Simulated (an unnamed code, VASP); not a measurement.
## CoSn3 in VASP and in the unnamed code

```xyz
4
Lattice="4.3977 0.0000 0.0000 0.0000 4.3977 0.0000 0.0000 0.0000 4.3977" Properties=species:S:1:pos:R:3 pbc="T T T"
Sn    0.0000    2.1988    2.1988
Sn    2.1988    0.0000    2.1988
Sn    2.1988    2.1988    0.0000
Co    0.0000    0.0000    0.0000
```

Alike in both runs: task single point; functional PBEsol; k mesh 10 × 10 × 10; occupations gaussian, width 0.1 eV; no spin polarisation.

|  | VASP | unnamed code |
| --- | --- | --- |
| version | VASP 6.6.1 | unnamed code |
| potentials or method | VASP PAW PBE potentials, release 64 (Sn_d, Co) | scalar-relativistic, plane waves, PAW |
| plane-wave cutoff (eV) | 520 | 420 |
| valence electrons in the cell | 51 | 59 |

```csv
,VASP,unnamed code,unnamed code less VASP
gap on the k mesh at the Fermi level (eV),none,none,-
pressure (GPa),-1.3,-1.3,0.00
```

VASP's potentials were made for PBE, not for PBEsol. A gap of «none» marks a metal or a gap that the smearing closes. VASP's potentials hold 51 valence electrons a cell and the unnamed code's 59, so a difference there can come from the potentials and not from the codes.

How long it took:

- unnamed code: 9.8 s of wall time on 1 thread of an Intel Xeon Platinum 8375C (Ice Lake), started by `dft run input.yaml --threads 1 --pin off --max-ram 2560MiB --backend cpu --events-out ev --progress --plain --runs-dir out`.

Each run was timed once on a host shared with other jobs, which can slow it. A time includes anything else that the run computed. The unnamed code was a development build.
